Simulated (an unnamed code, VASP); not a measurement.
# SnO2: VASP beside the unnamed code

File INCAR:

```
SYSTEM = SnO2
PREC = Accurate
ENCUT = 520
EDIFF = 1E-6
ISMEAR = 0
SIGMA = 0.05
LREAL = .False.
LASPH = .True.
NELM = 60
ALGO = Normal
ISIF = 2
LWAVE = .False.
LCHARG = .False.
NBANDS = 35
KPAR = 4
```

KPOINTS

```
Automatic mesh
0
Gamma
  10 10 10
  0 0 0
```

File POSCAR:

```
SnO2
1.0
   -2.0000686112      2.0000686112      5.1236788559
    2.0000686112     -2.0000686112      5.1236788559
    2.0000686112      2.0000686112     -5.1236788559
Sn O
2 4
Direct
    0.8274719798      0.3559304499      0.5986371876
    0.0741263226      0.0632654642      0.1363753862
    0.9440827302      0.7484990733      0.0724002627
    0.9707197711      0.4739850242      0.5044533419
    0.0205787407      0.0578676121     -0.2503531599
    0.4130204555      0.0504523762      0.4384869815
```

Input for the unnamed code:

```yaml
crystal:
  lattice:
    - [-2.0000686112, 2.0000686112, 5.1236788559]
    - [2.0000686112, -2.0000686112, 5.1236788559]
    - [2.0000686112, 2.0000686112, -5.1236788559]
  atoms:
    - { symbol: Sn, position: [0.8274719798, 0.3559304499, 0.5986371876] }
    - { symbol: Sn, position: [0.0741263226, 0.0632654642, 0.1363753862] }
    - { symbol: O, position: [0.9440827302, 0.7484990733, 0.0724002627] }
    - { symbol: O, position: [0.9707197711, 0.4739850242, 0.5044533419] }
    - { symbol: O, position: [0.0205787407, 0.0578676121, -0.2503531599] }
    - { symbol: O, position: [0.4130204555, 0.0504523762, 0.4384869815] }
basis:
  ecutwfc: 420
kpoints:
  mp_grid: { grid: [10, 10, 10] }
hamiltonian:
  xc: lda
scf:
  occupations: { method: gaussian, width: 0.05 }
output:
  forces: true
  stress: true
  eigenvalues: true
```

Change from the starting cell: all atoms moved at random (sigma 0.3 Å a component).

Alike in both runs: task single point; functional LDA; k mesh 10 × 10 × 10; occupations gaussian, width 0.05 eV; no spin polarisation.

|  | VASP | unnamed code |
| --- | --- | --- |
| version | VASP 6.6.1 | unnamed code |
| potentials or method | VASP PAW LDA potentials, release 64 (Sn_d, O) | scalar-relativistic, plane waves, PAW |
| plane-wave cutoff (eV) | 520 | 420 |
| valence electrons in the cell | 52 | 52 |

The unnamed code gave:

```
gap on the k mesh at the Fermi level (eV) : 0.10
least direct gap on the mesh (eV)         : 0.54
rms of the force components (eV/Å)        : 27.294
```

Estimate VASP's values.

gap on the k mesh at the Fermi level (eV): 0.28; least direct gap on the mesh (eV): 0.61; rms of the force components (eV/Å): 21.881.

LDA's correlation is that of Perdew and Zunger in VASP and of Perdew and Wang (1992) in the unnamed code. Atom by atom the forces differ by 5.520 eV/Å (rms over components).

Time and hardware:

- unnamed code: 73 s of wall time on 2 threads of a virtual AMD Turin (Zen 5), started by `dft run input.yaml --threads 2 --pin off --max-ram 5120MiB --backend cpu --events-out ev --progress --plain --runs-dir out`.

Each time is that of a single run on a host shared with other jobs, which can slow it. A time includes anything else that the run computed. The unnamed code was a development build.
